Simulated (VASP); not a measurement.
# ZnCu2SnS4 (I-4) in VASP: a series of runs

Aim: see how the results for ZnCu2SnS4 move with the level of theory and the settings. Levels: PBEsol, r2SCAN, TB-mBJ. Tasks: band structure.

Everything below comes from runs of VASP 6.6.1. Logs are shortened: lines on timing, memory, paths and dates and some standing lists are left out, and cuts for length are marked.

## Step 1: The cell of the first run

The structure is tetragonal, space group I-4 (No. 82). The conventional cell has a = 5.381 Å, b = 5.381 Å, c = 10.755 Å, α = 90.00°, β = 90.00°, γ = 90.00°. Zn (site symmetry -4) has 4 S at 2.33 Å within 3.1 Å. Cu (site symmetry -4) has 4 S at 2.28 Å within 3.0 Å. Cu (site symmetry -4) has 4 S at 2.28 Å within 3.0 Å. Sn (site symmetry -4) has 4 S at 2.44 Å within 3.2 Å. Within 3.0 Å of S (site symmetry 1) lie 2 Cu at 2.28 Å and 1 Zn at 2.33 Å and 1 Sn at 2.44 Å.

## Step 2: Band structure, PBEsol

INCAR reads:

```
SYSTEM = ZnCu2SnS4
PREC = Accurate ; ENCUT = 520
EDIFF = 1E-6 ; ISMEAR = 0
SIGMA = 0.03 ; LREAL = .FALSE.
LASPH = .TRUE. ; NELM = 80
ALGO = Normal ; ISIF = 2
LWAVE = .FALSE. ; LCHARG = .FALSE.
LMAXMIX = 4 ; GGA = PS
NBANDS = 46 ; ICORELEVEL = 1
KPAR = 4
```

KPOINTS reads:

```
Automatic mesh
0
G
  10 10 10
  0 0 0
```

POSCAR reads:

```
ZnCu2SnS4                               
1.0
   -2.6902781645      2.6902781738      5.3774036620
    2.6902781645     -2.6902781738      5.3774036620
    2.6902781738      2.6902781645     -5.3774036620
  Zn              Cu              Sn              S             
     1     2     1     4
Direct
     0.2500000000000000    0.7500000000000000    0.5000000000000000
     1.0000000000000000    1.0000000000000000    1.0000000000000000
     0.7500000000000000    0.2500000000000000    0.5000000000000000
     0.5000000000000000    0.5000000000000000    1.0000000000000000
     0.3705663334532039    0.8976937955304338    0.0086890794957681
     0.1023062044695662    0.1109952839653343    0.4728725379227772
     0.8890047160346657    0.3618772539574429    0.9913109205042319
     0.6381227460425571    0.6294336665467961    0.5271274620772228
```

KPOINTS_OPT reads:

```
explicit points
173
Reciprocal
 0.0000000000  0.0000000000  0.0000000000 1
 0.0000000000  0.0000000000  0.0357142857 1
 0.0000000000  0.0000000000  0.0714285714 1
 0.0000000000  0.0000000000  0.1071428571 1
 0.0000000000  0.0000000000  0.1428571429 1
 0.0000000000  0.0000000000  0.1785714286 1
[... 165 lines left out ...]
-0.1254335710  0.1254335710  0.5000000000 1
 0.5000000000  0.5000000000 -0.1254335710 1
```

Potentials or basis: VASP PAW PBE potentials, release 64 (Zn, Cu, Sn_d, S).

The run is started by

```sh
cat potpaw_PBE.64/Zn/POTCAR potpaw_PBE.64/Cu/POTCAR potpaw_PBE.64/Sn_d/POTCAR potpaw_PBE.64/S/POTCAR > POTCAR
mpirun -np 4 vasp_std > vasp.out
```

OUTCAR:

```text
SYSTEM = ZnCu2SnS4
   PREC = Accurate
   ENCUT = 520
   EDIFF = 1E-6
   ISMEAR = 0
   LREAL = .FALSE.
   LASPH = .TRUE.
   NELM = 80
   ISIF = 2
   GGA = PS

 ion  position               nearest neighbor table
   1  0.250  0.750  0.500-   8 2.33   7 2.33   5 2.33   6 2.33
   2  0.000  0.000  0.000-   5 2.28   8 2.28   6 2.28   7 2.28
   3  0.750  0.250  0.500-   6 2.28   7 2.28   5 2.28   8 2.28
   4  0.500  0.500  0.000-   7 2.44   8 2.44   6 2.44   5 2.44
   5  0.371  0.898  0.009-   3 2.28   2 2.28   1 2.33   4 2.44
   6  0.102  0.111  0.473-   3 2.28   2 2.28   1 2.33   4 2.44
   7  0.889  0.362  0.991-   3 2.28   2 2.28   1 2.33   4 2.44
   8  0.638  0.629  0.527-   3 2.28   2 2.28   1 2.33   4 2.44

  LATTYP: Found a body centered tetragonal cell.
 ALAT       =     5.3805563383
 C/A-ratio  =     1.9988281226

  Lattice vectors:

 A1 = (  -2.6902781645,   2.6902781738,   5.3774036620)
 A2 = (   2.6902781645,  -2.6902781738,   5.3774036620)
 A3 = (   2.6902781738,   2.6902781645,  -5.3774036620)

Analysis of symmetry for initial positions (statically):
=====================================================================
 Subroutine PRICEL returns:
 Original cell was already a primitive cell.

 Routine SETGRP: Setting up the symmetry group for a
 body centered tetragonal supercell.

 Subroutine GETGRP returns: Found  4 space group operations
 (whereof  4 operations were pure point group operations)
 out of a pool of 16 trial point group operations.

The static configuration has the point symmetry S_4 .

Analysis of symmetry for dynamics (positions and initial velocities):
=====================================================================
 Subroutine PRICEL returns:
 Original cell was already a primitive cell.

 Routine SETGRP: Setting up the symmetry group for a
 body centered tetragonal supercell.

 Subroutine GETGRP returns: Found  4 space group operations
 (whereof  4 operations were pure point group operations)
 out of a pool of 16 trial point group operations.

The dynamic configuration has the point symmetry S_4 .

 Subroutine INISYM returns: Found  4 space group operations
 (whereof  4 operations are pure point group operations),
 and found     1 'primitive' translations

----------------------------------------------------------------------------------------

                                     Primitive cell

  volume of cell :     155.6779

  direct lattice vectors                    reciprocal lattice vectors
    -2.690278165  2.690278174  5.377403662     0.000000000  0.185854387  0.092981675
     2.690278165 -2.690278174  5.377403662     0.185854387 -0.000000000  0.092981675
     2.690278174  2.690278165 -5.377403662     0.185854387  0.185854387  0.000000000

  length of vectors
     6.587234883  6.587234883  6.587234883     0.207815892  0.207815892  0.262837795

  position of ions in fractional coordinates (direct lattice)
     0.250000000  0.750000000  0.500000000
     0.000000000  0.000000000  0.000000000
     0.750000000  0.250000000  0.500000000
     0.500000000  0.500000000  0.000000000
     0.370566333  0.897693796  0.008689079
     0.102306204  0.110995284  0.472872538
     0.889004716  0.361877254  0.991310921
     0.638122746  0.629433667  0.527127462

  ion indices of the primitive-cell ions
   primitive index   ion index
                 1           1
                 2           2
                 3           3
                 4           4
                 5           5
                 6           6
                 7           7
                 8           8

----------------------------------------------------------------------------------------

 KPOINTS: Automatic mesh

Automatic generation of k-mesh.
 Grid dimensions read from file:
 generate k-points for:   10   10   10

 Generating k-lattice:

  Cartesian coordinates                     Fractional coordinates (reciprocal lattice)
     0.000000000  0.018585439  0.009298168     0.100000000 -0.000000000  0.000000000
     0.018585439 -0.000000000  0.009298168     0.000000000  0.100000000  0.000000000
     0.018585439  0.018585439  0.000000000     0.000000000 -0.000000000  0.100000000

  Length of vectors
     0.020781589  0.020781589  0.026283779

  Shift w.r.t. Gamma in fractional coordinates (k-lattice)
     0.000000000  0.000000000  0.000000000

 Subroutine IBZKPT returns following result:
 ===========================================

 Found    144 irreducible k-points:

 Following reciprocal coordinates:
            Coordinates               Weight
  0.000000  0.000000  0.000000      1.000000
  0.100000  0.000000  0.000000      8.000000
  0.200000  0.000000  0.000000      8.000000
  0.300000 -0.000000  0.000000      8.000000
  0.400000  0.000000  0.000000      8.000000
  0.500000 -0.000000  0.000000      4.000000
[... 16 lines left out ...]
  0.200000  0.200000  0.000000      8.000000
  0.300000  0.200000  0.000000      8.000000
 [... further k-points ...]
   k-points           NKPTS =    144   k-points in BZ     NKDIM =    144   number of bands    NBANDS=     46
   number of dos      NEDOS =    301   number of ions     NIONS =      8
   total plane-waves  NPLWV = 125000
   dimension x,y,z NGX =    50 NGY =   50 NGZ =   50
   dimension x,y,z NGXF=   100 NGYF=  100 NGZF=  100
   ions per type =               1   2   1   4
   NGX,Y,Z   is equivalent  to a cutoff of  12.62, 12.62, 12.62 a.u.
   NGXF,Y,Z  is equivalent  to a cutoff of  25.24, 25.24, 25.24 a.u.
 SYSTEM =  ZnCu2SnS4
   PREC   = accura    normal or accurate (medium, high low for compatibility)
   ISTART =      0    job   : 0-new  1-cont  2-samecut
   ICHARG =      2    charge: 1-file 2-atom 10-const
   ISPIN  =      1    spin polarized calculation?
   LNONCOLLINEAR =      F non collinear calculations
   LSORBIT =      F    spin-orbit coupling
   LASPH  =      T    aspherical Exc in radial PAW
   ENCUT  =  520.0 eV  38.22 Ry    6.18 a.u.  12.25 12.25 12.25*2*pi/ulx,y,z
   NELM   =     80;   NELMIN=  2; NELMDL= -5     # of ELM steps
   EDIFF  = 0.1E-05   stopping-criterion for ELM
   LREAL  =      F    real-space projection
   EDIFFG = 0.1E-04   stopping-criterion for IOM
   NSW    =      0    number of steps for IOM
   IBRION =     -1    ionic relax: 0-MD 1-quasi-New 2-CG
   NFREE  =      0    steps in history (QN), initial steepest desc. (CG)
   ISIF   =      2    stress and relaxation
   ISYM   =      2    0-nonsym 1-usesym 2-fastsym
   POTIM  = 0.5000    time-step for ionic-motion
   TEBEG  =    0.0;   TEEND  =   0.0 temperature during run
   PSTRESS=    0.0 pullay stress
   NELECT =      72.0000    total number of electrons
   NUPDOWN=      -1.0000    fix difference up-down
   EMIN   =  10.00;   EMAX   =-10.00  energy-range for DOS
   EFERMI =   0.00;   METHOD = LEGACY
   ISMEAR =     0;   SIGMA  =   0.03  broadening in eV -4-tet -1-fermi 0-gaus
   EFERMI_NEDOS =   21; number of points for ismear=-14 and -15
   IALGO  =     38    algorithm
   IMIX   =      4    mixing-type and parameters
     AMIX     =   0.40;   BMIX     =  1.00
     AMIX_MAG =   1.60;   BMIX_MAG =  1.00
  volume/ion in A,a.u.               =      19.46       131.32
  Fermi-wavevector in a.u.,A,eV,Ry     =   1.266028  2.392446 21.807786  1.602827
  Thomas-Fermi vector in A             =   2.399250
   LORBIT       =      0    0 simple, 1 ext, 2 COOP (PROOUT), +10 PAW based schemes
   GGA     = PS    functional components
   LHFCALC =     F    Hartree Fock is set to
   AEXX    =    0.0000 exact exchange contribution
   IVDW    =     0    specifies the selected vdW correction
   LEPSILON=     F    determine dielectric tensor
   LRPA    =     F    only Hartree local field effects (RPA)
 non-spin polarized calculation
 Gauss-broadening in eV      SIGMA  =   0.03
  energy-cutoff  :      520.00
  volume of cell :      155.68
 maximum number of plane-waves:      4226
 NGX is ok and might be reduce to    50
   NGX = 25   NGY = 25   NGZ = 25

 number of electron      71.9999975 magnetization

 Free energy of the ion-electron system (eV)
  ---------------------------------------------------
  ext. energy  EPLUGINS =         0.00000000
  ---------------------------------------------------
  free energy    TOTEN  =       -35.82476272 eV

  energy without entropy =      -35.82476256  energy(sigma->0) =      -35.82476264

 the core state eigenenergies are
   1-  1s  -9516.4390  2s  -1149.9702  2p   -995.6235  3s   -120.9791  3p    -75.1412

   2-  1s  -8842.8991  2s  -1055.1878  2p   -909.6492  3s   -106.9114  3p    -64.2927

   3-  1s  -8842.8806  2s  -1055.1715  2p   -909.6327  3s   -106.8948  3p    -64.2761

   4-  1s -28998.4278  2s  -4369.9026  2p  -3921.5233  3s   -836.1483  3p   -689.6956
       3d   -464.4062  4s   -125.0819  4p    -80.8628
   5-  1s  -2395.1077  2s   -201.1295  2p   -145.9063
   6-  1s  -2395.1077  2s   -201.1295  2p   -145.9063
   7-  1s  -2395.1077  2s   -201.1295  2p   -145.9063
   8-  1s  -2395.1077  2s   -201.1295  2p   -145.9063

 E-fermi :   5.1665     XC(G=0): -10.1435

 val. band max:        5.0968714491   @ k =   0.0000   0.0000   0.0000
 cond. band min:       5.2361312097   @ k =   0.0000   0.0000   0.0000
 fundamental gap:      0.1392597606
 Fermi energy:         5.1665014894

 k-point     1 :       0.0000    0.0000    0.0000
  band No.  band energies     occupation
      1     -17.1038      2.00000
      2     -17.0998      2.00000
      3     -17.0998      2.00000
      4     -17.0210      2.00000
      5     -17.0166      2.00000
      6      -9.5915      2.00000
[... 38 lines left out ...]
     45      10.3331      0.00000
     46      10.9082      0.00000

 k-point     2 :       0.1000    0.0000    0.0000
  band No.  band energies     occupation
      1     -17.1039      2.00000
      2     -17.0998      2.00000
      3     -17.0998      2.00000
      4     -17.0210      2.00000
      5     -17.0165      2.00000
      6      -9.5552      2.00000
[... 38 lines left out ...]
     45      10.4504      0.00000
     46      10.7967      0.00000

 k-point     3 :       0.2000    0.0000    0.0000
  band No.  band energies     occupation
      1     -17.1040      2.00000
      2     -17.1000      2.00000
      3     -17.0998      2.00000
      4     -17.0208      2.00000
      5     -17.0165      2.00000
      6      -9.4493      2.00000
[... 38 lines left out ...]
     45      10.4453      0.00000
     46      10.8753      0.00000

 k-point     4 :       0.3000   -0.0000    0.0000
  band No.  band energies     occupation
      1     -17.1042      2.00000
      2     -17.1002      2.00000
      3     -17.0998      2.00000
      4     -17.0206      2.00000
      5     -17.0164      2.00000
      6      -9.2833      2.00000
[... 920 lines left out ...]
     45      10.5708      0.00000
     46      10.7870      0.00000

 k-point    23 :       0.2000    0.2000    0.0000
  band No.  band energies     occupation
      1     -17.1043      2.00000
      2     -17.0999      2.00000
      3     -17.0999      2.00000
      4     -17.0206      2.00000
      5     -17.0164      2.00000
      6      -9.2669      2.00000
[... 38 lines left out ...]
     45      10.6094      0.00000
     46      10.8709      0.00000

 k-point    24 :       0.3000    0.2000    0.0000
  band No.  band energies     occupation
      1     -17.1045      2.00000
      2     -17.1001      2.00000
      3     -17.0999      2.00000
      4     -17.0204      2.00000
      5     -17.0163      2.00000
      6      -9.0996      2.00000
[... 38 lines left out ...]
     45      10.7470      0.00000
     46      11.0927      0.00000

 [... further k-points ...]
[... 5 lines left out ...]
  --------------------------------------------------------------------------------------
  -------------------------------------------------------------------------------------
  Total       -0.0473614     -0.0473614     -0.0046832      0.0000001     -0.0000000      0.0000000
  in kB       -0.4874254     -0.4874254     -0.0481981      0.0000006     -0.0000000      0.0000000
  external PRESSURE =      -0.3410163 kB  Pullay stress =       0.0000000 kB

 VOLUME and BASIS-vectors are now :
 -----------------------------------------------------------------------------
  energy-cutoff  :      520.00
  volume of cell :      155.68
      direct lattice vectors                 reciprocal lattice vectors
    -2.690278165  2.690278174  5.377403662     0.000000000  0.185854387  0.092981675
     2.690278165 -2.690278174  5.377403662     0.185854387 -0.000000000  0.092981675
     2.690278174  2.690278165 -5.377403662     0.185854387  0.185854387  0.000000000

 POSITION                                       TOTAL-FORCE (eV/Angst)
 -----------------------------------------------------------------------------------
      2.69028     -0.00000      2.68870        -0.000000     -0.000000     -0.000000
      0.00000      0.00000      0.00000        -0.000000     -0.000000     -0.000000
      0.00000      2.69028      2.68870         0.000000     -0.000000     -0.000000
      0.00000      0.00000      5.37740        -0.000000      0.000000     -0.000000
      1.44150     -1.39474      6.77322         0.002565     -0.001323      0.001753
      1.29553      1.24878     -1.39582        -0.001323     -0.002565     -0.001753
      1.24878      4.08502      1.39582        -0.002565      0.001323      0.001753
      1.39474      1.44150      3.98159         0.001323      0.002565     -0.001753
 -----------------------------------------------------------------------------------
    total drift:                               -0.000010     -0.000010     -0.000006

  FREE ENERGIE OF THE ION-ELECTRON SYSTEM (eV)
  ---------------------------------------------------
  free  energy   TOTEN  =       -35.8247627156 eV

  energy  without entropy=      -35.8247625607  energy(sigma->0) =      -35.82476264
```

Run time: 19 min. Hardware: 4 MPI ranks of AMD EPYC 7R13 (Zen 3), shared host; peak memory 1.5 GiB.

What came out:

* Free energy: -35.8248 eV
* Pressure: 0.0 GPa
* Largest force: 0.003 eV/Å
* Band gap on the k mesh: 0.14 eV
* Band gap along the path: 0.14 eV

Forces on the atoms (eV/Å):
```
Zn   0.000  0.000  0.000
Cu   0.000  0.000  0.000
Cu   0.000  0.000  0.000
Sn   0.000  0.000  0.000
S    0.003 -0.001  0.002
S   -0.001 -0.003 -0.002
S   -0.003  0.001  0.002
S    0.001  0.003 -0.002
```

Levels at the corners of the path, in eV from the valence-band top:
| point | band 32 | band 33 | band 34 | band 35 | band 36 | band 37 | band 38 | band 39 | band 40 | band 41 |
| --- | --- | --- | --- | --- | --- | --- | --- | --- | --- | --- |
| Γ | -1.82 | -1.63 | -0.06 | -0.06 | 0.00 | 0.14 | 1.80 | 2.68 | 3.62 | 3.62 |
| X | -1.38 | -0.89 | -0.79 | -0.58 | -0.45 | 0.54 | 2.26 | 3.04 | 3.97 | 4.27 |
| X | -1.38 | -0.89 | -0.79 | -0.58 | -0.45 | 0.54 | 2.26 | 3.04 | 3.97 | 4.27 |
| Y | -1.40 | -0.92 | -0.85 | -0.76 | -0.65 | 0.79 | 2.47 | 3.47 | 3.72 | 4.03 |
| Y | -1.40 | -0.92 | -0.85 | -0.76 | -0.65 | 0.79 | 2.47 | 3.47 | 3.72 | 4.03 |
| S | -1.69 | -1.47 | -1.19 | -0.76 | -0.65 | 1.46 | 2.29 | 3.05 | 3.80 | 3.96 |
| S | -1.69 | -1.47 | -1.19 | -0.76 | -0.65 | 1.46 | 2.29 | 3.05 | 3.80 | 3.96 |
| Γ | -1.82 | -1.63 | -0.06 | -0.06 | 0.00 | 0.14 | 1.80 | 2.68 | 3.62 | 3.62 |
| Γ | -1.82 | -1.63 | -0.06 | -0.06 | 0.00 | 0.14 | 1.80 | 2.68 | 3.62 | 3.62 |
| Z | -1.26 | -1.26 | -1.26 | -0.97 | -0.97 | 1.20 | 1.84 | 1.84 | 2.18 | 3.19 |
| Z | -1.26 | -1.26 | -1.26 | -0.97 | -0.97 | 1.20 | 1.84 | 1.84 | 2.18 | 3.19 |
| S1 | -1.69 | -1.47 | -1.19 | -0.76 | -0.65 | 1.46 | 2.29 | 3.05 | 3.80 | 3.96 |
| S1 | -1.69 | -1.47 | -1.19 | -0.76 | -0.65 | 1.46 | 2.29 | 3.05 | 3.80 | 3.96 |
| N | -1.42 | -1.30 | -1.26 | -1.15 | -0.57 | 1.58 | 3.00 | 3.24 | 4.02 | 4.22 |
| N | -1.42 | -1.30 | -1.26 | -1.15 | -0.57 | 1.58 | 3.00 | 3.24 | 4.02 | 4.22 |
| P | -1.44 | -0.86 | -0.85 | -0.66 | -0.65 | 0.79 | 2.79 | 2.97 | 3.45 | 4.44 |
| P | -1.44 | -0.86 | -0.85 | -0.66 | -0.65 | 0.79 | 2.79 | 2.97 | 3.45 | 4.44 |
| Y1 | -1.40 | -0.92 | -0.85 | -0.76 | -0.65 | 0.79 | 2.47 | 3.47 | 3.72 | 4.03 |
| Y1 | -1.40 | -0.92 | -0.85 | -0.76 | -0.65 | 0.79 | 2.47 | 3.47 | 3.72 | 4.03 |
| Z | -1.26 | -1.26 | -1.26 | -0.97 | -0.97 | 1.20 | 1.84 | 1.84 | 2.18 | 3.19 |
| X | -1.38 | -0.89 | -0.79 | -0.58 | -0.45 | 0.54 | 2.26 | 3.04 | 3.97 | 4.27 |
| P | -1.44 | -0.86 | -0.85 | -0.66 | -0.65 | 0.79 | 2.79 | 2.97 | 3.45 | 4.44 |

Core levels (eV, on the scale of the bands):
```csv
atom,levels
1 Zn,"1s -9516.4, 2s -1150.0, 2p -995.6, 3s -121.0, 3p -75.1"
2 Cu,"1s -8842.9, 2s -1055.2, 2p -909.6, 3s -106.9, 3p -64.3"
3 Cu,"1s -8842.9, 2s -1055.2, 2p -909.6, 3s -106.9, 3p -64.3"
4 Sn,"1s -28998.4, 2s -4369.9, 2p -3921.5, 3s -836.1, 3p -689.7, 3d -464.4, 4s -125.1, 4p -80.9"
5 S,"1s -2395.1, 2s -201.1, 2p -145.9"
6 S,"1s -2395.1, 2s -201.1, 2p -145.9"
```

Caveat: the PAW data sets were made with another functional, which shifts forces and pressure a little; spin-orbit coupling is left out, which moves the levels of the heavy elements.

## Step 3: Band structure, PBEsol, spin-orbit coupling, no magnetisation

INCAR, as its differences from that of step 2:

```diff
@@ -7,4 +7,5 @@
 LWAVE = .FALSE. ; LCHARG = .FALSE.
+MAGMOM = 0 0 0 0 0 0 0 0 0 0 0 0 0 0 0 0 0 0 0 0 0 0 0 0 ; LORBIT = 11
+LSORBIT = .TRUE. ; GGA_COMPAT = .FALSE.
 LMAXMIX = 4 ; GGA = PS
-NBANDS = 46 ; ICORELEVEL = 1
-KPAR = 4
+NBANDS = 92 ; KPAR = 4
```

KPOINTS reads:

```
Automatic mesh
0
G
  6 6 6
  0 0 0
```

POSCAR is that of step 2.

KPOINTS_OPT is that of step 2.

Potentials or basis: VASP PAW PBE potentials, release 64 (Zn, Cu, Sn_d, S).

The run is started by

```sh
cat potpaw_PBE.64/Zn/POTCAR potpaw_PBE.64/Cu/POTCAR potpaw_PBE.64/Sn_d/POTCAR potpaw_PBE.64/S/POTCAR > POTCAR
mpirun -np 4 vasp_ncl > vasp.out
```

Run time: 62 min. Hardware: 4 MPI ranks of AMD EPYC 7R13 (Zen 3), shared host; peak memory 2.2 GiB.

Results (log left out):

```yaml
Free_energy: -35.8893 eV
Pressure: 0.0 GPa
Valence_electrons_inside_the_program's_atomic_spheres: Zn 10.83; Cu 10.05; Sn 12.31; S 3.69
```

Caveat: the PAW data sets were made with another functional, which shifts forces and pressure a little.

(Continued in part 2 of 2.)
